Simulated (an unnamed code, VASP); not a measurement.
One calculation of InAs, two programs

The input INCAR:

```
PREC     = Accurate       # precision mode
ENCUT    = 520            # plane-wave cutoff, eV
EDIFF    = 1E-6           # SCF threshold, eV
ISMEAR   = 0              # smearing method
SIGMA    = 0.1            # smearing width, eV
LREAL    = F              # projectors in reciprocal space
LASPH    = T              # aspherical terms in the spheres
NELM     = 80             # most SCF steps
ALGO     = Normal         # electronic algorithm
ISIF     = 2              # what is computed and relaxed
LWAVE    = F              # write WAVECAR
LCHARG   = F              # write CHGCAR
GGA      = PS             # functional
NBANDS   = 26             # bands
```

KPOINTS

```
Automatic mesh
0
Gamma
  12 12 10
```

The input POSCAR:

```
InAs
1.0
    3.1044475482      3.1044475482      0.0000000000
   -3.1044475482      3.1044475482      0.0000000000
    0.0000000000      0.0000000000      5.9476196845
In As
2 2
Direct
    0.5000000000      0.0000000000      0.2500000000
    0.0000000000      0.5000000000      0.7500000000
    0.0000000000      0.0000000000      0.0000000000
    0.5000000000      0.5000000000      0.5000000000
```

Input for the unnamed code:

```yaml
crystal:
  lattice:
    - [3.1044475482, 3.1044475482, 0.0]
    - [-3.1044475482, 3.1044475482, 0.0]
    - [0.0, 0.0, 5.9476196845]
  atoms:
    - { symbol: In, position: [0.5, 0.0, 0.25] }
    - { symbol: In, position: [0.0, 0.5, 0.75] }
    - { symbol: As, position: [0.0, 0.0, 0.0] }
    - { symbol: As, position: [0.5, 0.5, 0.5] }
basis:
  ecutwfc: 420
kpoints:
  mp_grid: { grid: [12, 12, 10] }
  band_path: { path: [VBM, CBM], npoints: 2 }
hamiltonian:
  xc: pbesol
scf:
  occupations: { method: gaussian, width: 0.1 }
output:
  forces: true
  stress: true
  eigenvalues: true
checkpoint:
  read: start.run
  write: ck
  compress: false
  write_wavefunctions: false
  write_every: 100000
```

Alike in both runs: task single point; functional PBEsol; k mesh 12 × 12 × 10; occupations gaussian, width 0.1 eV; no spin polarisation.

```csv
,VASP,unnamed code
version,VASP 6.6.1,unnamed code
potentials or method,"VASP PAW PBE potentials, release 64 (In_d, As)","scalar-relativistic, plane waves, PAW"
plane-wave cutoff (eV),520,420
valence electrons in the cell,36,56
```

VASP gave:

- gap on the k mesh at the Fermi level (eV): 0.14
- least direct gap on the mesh (eV): 0.19
- pressure (GPa): -0.8
- traceless stress, the component that is largest in VASP (GPa): 0.91

Problem. Estimate the unnamed code's values.

Solution. gap on the k mesh at the Fermi level (eV): 0.14; least direct gap on the mesh (eV): 0.19; pressure (GPa): -0.9; traceless stress, the component that is largest in VASP (GPa): 0.91.

VASP's potentials were made for PBE, not for PBEsol. VASP's potentials hold 36 valence electrons a cell and the unnamed code's 56, so a difference there can come from the potentials and not from the codes.

Time and hardware:

|  | unnamed code | VASP |
| --- | --- | --- |
| wall time | 63 s | not given |
| run on | 1 thread | 1 core |
| processor | Intel Xeon Platinum 8488C (Sapphire Rapids) | virtual AMD Turin |
| launch command | `dft run input.yaml --threads 1 --pin off --max-ram 2560MiB --backend cpu --events-out ev --progress --plain --runs-dir out` | `mpirun -np 1 vasp_std > vasp.out` |

Each time is that of a single run on a host shared with other jobs, which can slow it. A time includes anything else that the run computed. The unnamed code was a development build.
